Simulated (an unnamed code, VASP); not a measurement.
**SiC in VASP and in the unnamed code**

File POSCAR:

```
SiC
1.0
    3.0830000000      0.0000000000      0.0000000000
   -1.5415000000      2.6699563199      0.0000000000
    0.0000000000      0.0000000000     28.0000000000
C Si
1 1
Direct
    0.3333333333      0.6666666667      0.5178571429
    0.6666666667      0.3333333333      0.4821428571
```

The input INCAR.step1:

```
PREC = Accurate ; ENCUT = 580
ISMEAR = 0 ; SIGMA = 0.02
LREAL = F ; LASPH = T
NELM = 120 ; LDIPOL = T
IDIPOL = 3 ; DIPOL = 0.5 0.5 0.500
NBANDS = 11 ; GGA = PE
ALGO = Normal ; EDIFF = 1E-5
LWAVE = T ; LCHARG = F
GGA_COMPAT = F ; NELMDL = -8
```

The input INCAR.step2:

```
PREC = Accurate ; ENCUT = 580
EDIFF = 1E-6 ; ISMEAR = 0
SIGMA = 0.02 ; LREAL = F
LASPH = T ; NELM = 120
ALGO = Normal ; ISIF = 2
LWAVE = F ; LCHARG = F
LDIPOL = T ; IDIPOL = 3
DIPOL = 0.5 0.5 0.500 ; METAGGA = R2SCAN
LMIXTAU = T ; NBANDS = 11
ISTART = 1 ; GGA_COMPAT = F
```

File KPOINTS:

```
regular mesh
0
Gamma
  9 9 1
```

Input for the unnamed code:

```yaml
crystal:
  lattice:
    - [3.083, 0.0, 0.0]
    - [-1.5415, 2.6699563199, 0.0]
    - [0.0, 0.0, 28.0]
  atoms:
    - { symbol: C, position: [0.3333333333, 0.6666666667, 0.5178571429] }
    - { symbol: Si, position: [0.6666666667, 0.3333333333, 0.4821428571] }
  periodic: [true, true, false]
basis:
  ecutwfc: 500
kpoints:
  mp_grid: { grid: [9, 9, 1] }
hamiltonian:
  xc: r2scan
scf:
  occupations: { method: gaussian, width: 0.02 }
output:
  forces: true
  stress: true
  eigenvalues: true
```

Alike in both runs: task single point; functional r2SCAN; k mesh 9 × 9 × 1; occupations gaussian, width 0.02 eV; no spin polarisation.

|  | VASP | unnamed code |
| --- | --- | --- |
| version | VASP 6.6.1 | unnamed code |
| potentials or method | VASP PAW PBE potentials, release 64 (C, Si), cutoff 580 eV | scalar-relativistic, plane waves, PAW |
| valence electrons in the cell | 8 | 8 |

```tsv
	VASP	unnamed code	unnamed code less VASP
gap on the k mesh at the Fermi level (eV)	none	none	-
rms of the force components (eV/Å)	3.536	3.538	+0.0014
```

VASP's potentials were made for PBE, not for r2SCAN. Atom by atom the forces differ by 0.001 eV/Å (rms over components). A gap of «none» marks a metal or a gap that the smearing closes.

Run times:

- unnamed code: 11 s of wall time on 1 thread of an Arm Neoverse V1, started by `dft run input.yaml --threads 1 --pin off --max-ram 3072MiB --backend cpu --events-out ev --progress --plain --runs-dir out`.

Each time is that of a single run on a host shared with other jobs, which can slow it. A run may also have computed things that aren't shown. The unnamed code was a development build.
